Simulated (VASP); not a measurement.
Input of a VASP 6.6.1 run:

INCAR

```
SYSTEM = HfC
PREC = Accurate ; ENCUT = 520
EDIFF = 1E-7 ; ISMEAR = 0
SIGMA = 0.05 ; LREAL = .False.
LASPH = .True. ; NELM = 60
ALGO = Normal ; ISIF = 2
LWAVE = .False. ; LCHARG = .False.
GGA = PE ; NBANDS = 14
```

Contents of KPOINTS:

```
regular mesh
0
Gamma
  12 12 12
  0 0 0
```

Contents of POSCAR:

```
HfC
1.0
    0.0000000000      2.5221072291      2.5221072291
    2.5725493737      0.0000000000      2.5221072291
    2.5725493737      2.5221072291      0.0000000000
Hf C
1 1
Direct
    0.0000000000      0.0000000000      0.0000000000
    0.2500000000      0.2500000000      0.2500000000
```

Potentials or basis: VASP PAW PBE potentials, release 64 (Hf_pv, C).

The run is started by

```bash
$ cat potpaw_PBE.64/Hf_pv/POTCAR potpaw_PBE.64/C/POTCAR > POTCAR
$ mpirun -np 1 vasp_std > vasp.out
```

Question: Predict the band gap on the k mesh.

Answer: 0.31 eV.

Question: Estimate the pressure.

Answer: -3.4 GPa.

Stress tensor (GPa, compression positive):
```
-3.92  0.00  0.00
 0.00 -3.16  0.00
 0.00  0.00 -3.16
```

Caveat: the cell stands under tension; spin-orbit coupling is left out, which moves the levels of the heavy elements. A k mesh can miss the band edges.

Run time: the PBE single point behind this (2 atoms in its input) took 30 s (wall time) on one MPI rank of Intel Xeon 6975P-C (Granite Rapids). The host was shared with other jobs, which can slow a run.
